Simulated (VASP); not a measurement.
Wanted: the native input for a VASP 6.6.1 run.

| Quantity | Value |
| --- | --- |
| Task | single point |
| Functional | PBEsol |
| Potentials or basis | VASP PAW PBE potentials, release 64 (Cu, Mg, O) |
| Cutoff | 600 eV |
| k mesh | 4 × 4 × 4 |
| Occupations | gaussian, width 0.05 eV |
| Spin | collinear spin |
| Starting moments | [1.0, 0.0, 0.0, 0.0, 0.0, 0.0, 0.0, 0.0, 0.0, 0.0, 0.0, 0.0, 0.0, 0.0, 0.0, 0.0] μB |
| Hubbard terms | Cu d U = 5.0 eV |
| Dipole correction | no |
| Further INCAR settings | ALGO = Normal; EDIFF = 1e-06; NBANDS = 54 |

The structure of Mg7CuO8 lies in POSCAR:

```
Mg7CuO8
1.0
    0.0000000000      4.2136000000      4.2136000000
    4.2136000000      0.0000000000      4.2136000000
    4.2136000000      4.2136000000      0.0000000000
Cu Mg O
1 7 8
Direct
    0.0000000000      0.0000000000      0.0000000000
    0.0000000000      0.0000000000      0.5000000000
    0.0000000000      0.5000000000      0.0000000000
    0.0000000000      0.5000000000      0.5000000000
    0.5000000000      0.0000000000      0.0000000000
    0.5000000000      0.0000000000      0.5000000000
    0.5000000000      0.5000000000      0.0000000000
    0.5000000000      0.5000000000      0.5000000000
    0.2500000000      0.2500000000      0.2500000000
    0.2534475723      0.2534475723      0.7465524277
    0.2534475723      0.7465524277      0.2534475723
    0.2534475723      0.7465524277      0.7465524277
    0.7465524277      0.2534475723      0.2534475723
    0.7465524277      0.2534475723      0.7465524277
    0.7465524277      0.7465524277      0.2534475723
    0.7500000000      0.7500000000      0.7500000000
```

These files were run (other wordings do the same):

INCAR

```
SYSTEM = Mg7CuO8
PREC = Accurate
ENCUT = 600
EDIFF = 1E-6
ISMEAR = 0
SIGMA = 0.05
LREAL = .FALSE.
LASPH = .TRUE.
NELM = 200
ALGO = Normal
ISIF = 2
LWAVE = .FALSE.
LCHARG = .FALSE.
ISPIN = 2
MAGMOM = 1 0 0 0 0 0 0 0 0 0 0 0 0 0 0 0
LORBIT = 11
LMAXMIX = 4
LDAU = .TRUE.
LDAUTYPE = 2
LDAUL = 2 -1 -1
LDAUU = 5 0 0
LDAUJ = 0 0 0
LDAUPRINT = 1
GGA = PS
NBANDS = 54
GGA_COMPAT = .FALSE.
```

KPOINTS

```
Automatic mesh
0
G
  4 4 4
  0 0 0
```

Potentials or basis: VASP PAW PBE potentials, release 64 (Cu, Mg, O).

Launch:

```bash
$ cat potpaw_PBE.64/Cu/POTCAR potpaw_PBE.64/Mg/POTCAR potpaw_PBE.64/O/POTCAR > POTCAR
$ mpirun -np 1 vasp_std > vasp.out
```

It gave:

```json
{
 "Pressure": "-1.2 GPa",
 "Largest force": "0.201 eV/Å",
 "Band gap on the k mesh": "zero (filled and empty bands overlap)",
 "Net moment": "1.00 μB per cell",
 "Site moments": "Cu +0.55; Mg -0.00, +0.01 (each value once); O -0.00, +0.07 (each value once) μB",
 "Valence electrons inside the program's atomic spheres": "Cu 9.89; Mg 0.41, 0.43 (each value once); O 5.08, 5.05 (each value once)"
}
```

Caveat: semilocal functionals underestimate gaps, and a narrow one can read as zero; the PAW data sets were made with another functional, which shifts forces and pressure a little; a cell with one magnetic atom can't hold antiferromagnetic order, which such compounds often take.

Wall time 6.3 min on 1 thread of Intel Xeon 8481C, on a shared host, peak memory 0.46 GiB.
